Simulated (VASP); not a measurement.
Here is a VASP 6.6.1 calculation.

The input INCAR:

```
SYSTEM = Fe3Ge
  ALGO = Normal
  EDIFF = 1E-6
  EDIFFG = -0.02
  ENCUT = 600
  IBRION = 2
  ISIF = 3
  ISMEAR = 1
  ISPIN = 2
  LASPH = .True.
  LCHARG = .False.
  LMAXMIX = 4
  LORBIT = 11
  LREAL = .False.
  LWAVE = .False.
  MAGMOM = 3.5 3.5 3.5 0
  NELM = 150
  NSW = 80
  PREC = Accurate
  SIGMA = 0.1
```

File KPOINTS:

```
k-points
0
Gamma
  6 6 6
  0 0 0
```

File POSCAR:

```
Fe3Ge
1.0
    3.6605000000      0.0000000000      0.0000000000
    0.0000000000      3.6605000000      0.0000000000
    0.0000000000      0.0000000000      3.6605000000
Fe Ge
3 1
Direct
    0.0000000000      0.5000000000      0.5000000000
    0.5000000000      0.5000000000      0.0000000000
    0.5000000000      0.0000000000      0.5000000000
    0.0000000000      0.0000000000      0.0000000000
```

Potentials or basis: VASP PAW LDA potentials, release 64 (Fe, Ge_d).

Launch:

```console
$ cat potpaw_LDA.64/Fe/POTCAR potpaw_LDA.64/Ge_d/POTCAR > POTCAR
$ mpirun -np 1 vasp_std > vasp.out
```

(1) Predict the relaxed cell.

(2) Predict the site moments.

(3) Estimate the net moment.

Results:

(1) a = 3.539 Å, b = 3.539 Å, c = 3.539 Å, α = 90.00°, β = 90.00°, γ = 90.00°.

(2) Fe +1.95; Ge -0.08 μB.

(3) 5.86 μB per cell.

The LDA cell relaxation behind this (4 atoms in its input) needed 93 s of wall time on one MPI rank of AMD EPYC 9R45 (Zen 5). The host was shared with other jobs, which can slow a run.
